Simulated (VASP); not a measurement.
# Ti (I4/mmm) in VASP: single point with r2SCAN

Aim: the single point of Ti with r2SCAN.

All numbers are computed with VASP 6.6.1; they aren't measurements. Logs are shortened: lines on timing, memory, paths and dates and some standing lists are left out, and cuts for length are marked.

### Step 1. The cell of the first run

The structure is tetragonal, space group I4/mmm (No. 139). The conventional cell has a = 3.414 Å, b = 3.414 Å, c = 3.333 Å, α = 90.00°, β = 90.00°, γ = 90.00°. Ti (site symmetry 4/mmm) has 14 Ti at 2.93 to 3.41 Å within 3.9 Å.

### Step 2. Single point, r2SCAN (strain +0.050 along x and y, +0.025 along z)

File POSCAR:

```
Ti
1.0
   -1.7071896142      1.7071896142      1.6665422425
    1.7071896142     -1.7071896142      1.6665422425
    1.7071896142      1.7071896142     -1.6665422425
Ti
1
Direct
    0.0000000000      0.0000000000      0.0000000000
```

File INCAR.step1:

```
SYSTEM = Ti
  PREC = Accurate
  ENCUT = 520
  ISMEAR = 0
  SIGMA = 0.15
  LREAL = .FALSE.
  LASPH = .TRUE.
  NELM = 100
  NBANDS = 12
  GGA = PE
  ALGO = Normal
  EDIFF = 1E-4
  LWAVE = .TRUE.
  LCHARG = .FALSE.
```

File INCAR.step2:

```
SYSTEM = Ti
  PREC = Accurate
  ENCUT = 520
  EDIFF = 1E-6
  ISMEAR = 0
  SIGMA = 0.15
  LREAL = .FALSE.
  LASPH = .TRUE.
  NELM = 100
  ALGO = Normal
  ISIF = 2
  LWAVE = .FALSE.
  LCHARG = .TRUE.
  METAGGA = R2SCAN
  LMIXTAU = .TRUE.
  LELF = .TRUE.
  LVHAR = .TRUE.
  NBANDS = 12
  ISTART = 1
```

File KPOINTS:

```
Automatic mesh
0
G
  26 26 26
  0 0 0
```

Potentials or basis: VASP PAW PBE potentials, release 64 (Ti_sv).

Started as:

```sh
cat potpaw_PBE.64/Ti_sv/POTCAR > POTCAR
cp INCAR.step1 INCAR
mpirun -np 1 vasp_std > vasp.out
cp INCAR.step2 INCAR
mpirun -np 1 vasp_std > vasp.out
```

OUTCAR:

```text
SYSTEM = Ti
   PREC = Accurate
   ENCUT = 520
   EDIFF = 1E-6
   ISMEAR = 0
   LREAL = .FALSE.
   LASPH = .TRUE.
   NELM = 100
   ISIF = 2
   METAGGA = R2SCAN
   ISTART = 1

 ion  position               nearest neighbor table
   1  0.000  0.000  0.000-

  LATTYP: Found a body centered tetragonal cell.
 ALAT       =     3.4143792284
 C/A-ratio  =     0.9761904762

  Lattice vectors:

 A1 = (  -1.7071896142,   1.7071896142,   1.6665422425)
 A2 = (   1.7071896142,  -1.7071896142,   1.6665422425)
 A3 = (   1.7071896142,   1.7071896142,  -1.6665422425)

Analysis of symmetry for initial positions (statically):
=====================================================================
 Subroutine PRICEL returns:
 Original cell was already a primitive cell.

 Routine SETGRP: Setting up the symmetry group for a
 body centered tetragonal supercell.

 Subroutine GETGRP returns: Found 16 space group operations
 (whereof 16 operations were pure point group operations)
 out of a pool of 16 trial point group operations.

The static configuration has the point symmetry D_4h.

Analysis of symmetry for dynamics (positions and initial velocities):
=====================================================================
 Subroutine PRICEL returns:
 Original cell was already a primitive cell.

 Routine SETGRP: Setting up the symmetry group for a
 body centered tetragonal supercell.

 Subroutine GETGRP returns: Found 16 space group operations
 (whereof 16 operations were pure point group operations)
 out of a pool of 16 trial point group operations.

The dynamic configuration has the point symmetry D_4h.

 Subroutine INISYM returns: Found 16 space group operations
 (whereof 16 operations are pure point group operations),
 and found     1 'primitive' translations

----------------------------------------------------------------------------------------

                                     Primitive cell

  volume of cell :      19.4285

  direct lattice vectors                    reciprocal lattice vectors
    -1.707189614  1.707189614  1.666542243     0.000000000  0.292879008  0.300022398
     1.707189614 -1.707189614  1.666542243     0.292879008  0.000000000  0.300022398
     1.707189614  1.707189614 -1.666542243     0.292879008  0.292879008  0.000000000

  length of vectors
     2.933659115  2.933659115  2.933659115     0.419275032  0.419275032  0.414193465

  position of ions in fractional coordinates (direct lattice)
     0.000000000  0.000000000  0.000000000

  ion indices of the primitive-cell ions
   primitive index   ion index
[... 83 lines left out ...]
   PSTRESS=    0.0 pullay stress
   NELECT =      12.0000    total number of electrons
   NUPDOWN=      -1.0000    fix difference up-down
   EMIN   =  10.00;   EMAX   =-10.00  energy-range for DOS
   EFERMI =   0.00;   METHOD = LEGACY
   ISMEAR =     0;   SIGMA  =   0.15  broadening in eV -4-tet -1-fermi 0-gaus
   EFERMI_NEDOS =   21; number of points for ismear=-14 and -15
   IALGO  =     38    algorithm
   IMIX   =      4    mixing-type and parameters
     AMIX     =   0.40;   BMIX     =  1.00
     AMIX_MAG =   1.60;   BMIX_MAG =  1.00
  volume/ion in A,a.u.               =      19.43       131.11
  Fermi-wavevector in a.u.,A,eV,Ry     =   1.394190  2.634637 26.446539  1.943766
  Thomas-Fermi vector in A             =   2.517763
   LORBIT       =      0    0 simple, 1 ext, 2 COOP (PROOUT), +10 PAW based schemes
   METAGGA = R2SCAN    functional components
   LHFCALC =     F    Hartree Fock is set to
   AEXX    =    0.0000 exact exchange contribution
   IVDW    =     0    specifies the selected vdW correction
   LEPSILON=     F    determine dielectric tensor
   LRPA    =     F    only Hartree local field effects (RPA)
 non-spin polarized calculation
 Gauss-broadening in eV      SIGMA  =   0.15
  energy-cutoff  :      520.00
  volume of cell :       19.43
 maximum number of plane-waves:       547
 NGX is ok and might be reduce to    24

 number of electron      11.9999998 magnetization

 Free energy of the ion-electron system (eV)
  ---------------------------------------------------
  ext. energy  EPLUGINS =         0.00000000
  ---------------------------------------------------
  free energy    TOTEN  =       -12.75056600 eV

  energy without entropy =      -12.72104565  energy(sigma->0) =      -12.73580583

 E-fermi :   6.9971     XC(G=0): -11.8394

 val. band max:        6.9965587812   @ k =  -0.1154   0.3846   0.0769
 cond. band min:       6.9971824332   @ k =  -0.3077  -0.4615   0.0769
 fundamental gap:      0.0006236521
 Fermi energy:         6.9970950007

 k-point     1 :       0.0000    0.0000    0.0000
  band No.  band energies     occupation
      1     -52.1782      2.00000
      2     -27.0891      2.00000
      3     -27.0853      2.00000
      4     -27.0852      2.00000
      5       0.9069      2.00000
      6       7.9022      0.00000
      7       8.0747      0.00000
      8       8.0747      0.00000
      9       9.4599      0.00000
     10       9.6575      0.00000
     11      24.1457      0.00000
     12      24.1457      0.00000
[... 331 lines left out ...]
 k-point    24 :       0.3846    0.0385   -0.0000
  band No.  band energies     occupation
      1     -52.0986      2.00000
      2     -27.5243      2.00000
      3     -27.2283      2.00000
      4     -27.0956      2.00000
      5       4.4523      2.00000
      6       6.7886      1.95063
      7       7.3448      0.00105
      8       9.5461      0.00000
      9       9.8693      0.00000
     10      10.5777      0.00000
     11      16.0647      0.00000
     12      20.4010      0.00000

 [... further k-points ...]

------------------------ aborting loop because EDIFF is reached ----------------------------------------

  FORCE on cell =-STRESS in cart. coord.  units (eV):
  Direction    XX          YY          ZZ          XY          YZ          ZX
  --------------------------------------------------------------------------------------
  -------------------------------------------------------------------------------------
  Total       -1.2610832     -1.2610832     -1.3981993      0.0000000      0.0000000     -0.0000000
  in kB     -103.9954853   -103.9954853   -115.3027944      0.0000000      0.0000000     -0.0000000
  external PRESSURE =    -107.7645883 kB  Pullay stress =       0.0000000 kB

 VOLUME and BASIS-vectors are now :
 -----------------------------------------------------------------------------
  energy-cutoff  :      520.00
  volume of cell :       19.43
      direct lattice vectors                 reciprocal lattice vectors
    -1.707189614  1.707189614  1.666542243     0.000000000  0.292879008  0.300022398
     1.707189614 -1.707189614  1.666542243     0.292879008  0.000000000  0.300022398
     1.707189614  1.707189614 -1.666542243     0.292879008  0.292879008  0.000000000

 POSITION                                       TOTAL-FORCE (eV/Angst)
 -----------------------------------------------------------------------------------
      0.00000      0.00000      0.00000         0.000000     -0.000000     -0.000000
 -----------------------------------------------------------------------------------
    total drift:                                0.000000      0.000000     -0.000000

  FREE ENERGIE OF THE ION-ELECTRON SYSTEM (eV)
  ---------------------------------------------------
  free  energy   TOTEN  =       -12.7505660040 eV

  energy  without entropy=      -12.7210456511  energy(sigma->0) =      -12.73580583
```

OUTCAR.step1:

```text
SYSTEM = Ti
   PREC = Accurate
   ENCUT = 520
   ISMEAR = 0
   LREAL = .FALSE.
   LASPH = .TRUE.
   NELM = 100
[... 578 lines left out ...]
 -----------------------------------------------------------------------------------
      0.00000      0.00000      0.00000        -0.000000      0.000000      0.000000
 -----------------------------------------------------------------------------------
    total drift:                                0.000000      0.000000      0.000000

  FREE ENERGIE OF THE ION-ELECTRON SYSTEM (eV)
  ---------------------------------------------------
  free  energy   TOTEN  =        -7.6614476327 eV

  energy  without entropy=       -7.6305177968  energy(sigma->0) =       -7.64598271
```

OSZICAR.step1:

```text
N       E                     dE             d eps       ncg     rms          rms(c)
DAV:   1     0.874319248809E+02    0.87432E+02   -0.65029E+03 31980   0.117E+03
DAV:   2    -0.439863971714E+01   -0.91831E+02   -0.89552E+02 32684   0.295E+02
DAV:   3    -0.881550824417E+01   -0.44169E+01   -0.43603E+01 45032   0.656E+01
DAV:   4    -0.891083256498E+01   -0.95324E-01   -0.95202E-01 35564   0.859E+00
DAV:   5    -0.891322978700E+01   -0.23972E-02   -0.23971E-02 38232   0.123E+00    0.767E+00
DAV:   6    -0.765789836211E+01    0.12553E+01   -0.32698E+00 34236   0.241E+01    0.184E+00
DAV:   7    -0.765603713693E+01    0.18612E-02   -0.64555E-02 36420   0.248E+00    0.116E+00
DAV:   8    -0.766102054238E+01   -0.49834E-02   -0.29469E-02 34252   0.202E+00    0.893E-02
DAV:   9    -0.766141798307E+01   -0.39744E-03   -0.13924E-03 37968   0.371E-01    0.586E-02
DAV:  10    -0.766144763267E+01   -0.29650E-04   -0.20085E-04 33716   0.135E-01
   1 F= -.76614476E+01 E0= -.76459827E+01  d E =-.309298E-01
```

Wall time 9 min (1 thread of Intel Xeon Platinum 8488C (Sapphire Rapids), shared host); peak memory 0.4 GiB.

Results:

```yaml
Free_energy: -12.7506 eV
Pressure: -10.8 GPa
Band_gap_on_the_k_mesh: zero (bands 6 and 7 overlap by 1.63 eV)
```

Caveat: the cell differs from its parent crystal (strain +0.050 along x and y, +0.025 along z); the cell stands under tension; the PAW data sets were made with another functional, which shifts forces and pressure a little.
